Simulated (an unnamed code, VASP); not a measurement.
## One calculation of In2SnTe2, two programs

```
In Sn Te
1.0
     4.47383    0.00000    0.00000
    -2.23692    3.87445    0.00000
     0.00000    0.00000    9.80979
In Sn Te
2 1 2
Direct
  0.66667 0.33333 0.61966
  0.33333 0.66667 0.38034
  0.00000 0.00000 0.00000
  0.66667 0.33333 0.19104
  0.33333 0.66667 0.80896
```

Change from the starting cell: relaxed end of: species swapped into the EuMn2P2 type (P-3m1, No. 164).

Alike in both runs: task single point; functional PBE; k mesh 6 × 6 × 2; occupations gaussian, width 0.1 eV; no spin polarisation.

|  | VASP | unnamed code |
| --- | --- | --- |
| version | VASP 6.6.1 | unnamed code |
| potentials or method | VASP PAW PBE potentials, release 64 (In_d, Sn_d, Te) | scalar-relativistic, plane waves, PAW |
| plane-wave cutoff (eV) | 520 | 420 |
| valence electrons in the cell | 52 | 72 |

```csv
,VASP,unnamed code,unnamed code less VASP
gap on the k mesh at the Fermi level (eV),none,none,-
pressure (GPa),-0.2,-0.2,+0.02
"traceless stress, the component that is largest in VASP (GPa)",0.22,0.22,-0.005
rms of the force components (eV/Å),0.021,0.022,+0.0008
```

Atom by atom the forces differ by 0.001 eV/Å (rms over components). A gap of «none» marks a metal or a gap that the smearing closes. VASP's potentials hold 52 valence electrons a cell and the unnamed code's 72, so a difference there can come from the potentials and not from the codes.

Spin-orbit coupling is off throughout.

Cost of the runs:

- unnamed code: 5.3 s of wall time on 1 thread of an Arm Neoverse V2, started by `dft run input.yaml --threads 1 --pin off --max-ram 3072MiB --backend cpu --events-out ev --progress --plain --runs-dir out`.

Each run was timed once on a shared host, so it is rough. A run may also have computed things that aren't shown. The unnamed code was a development build. These times show the scale of the cost.
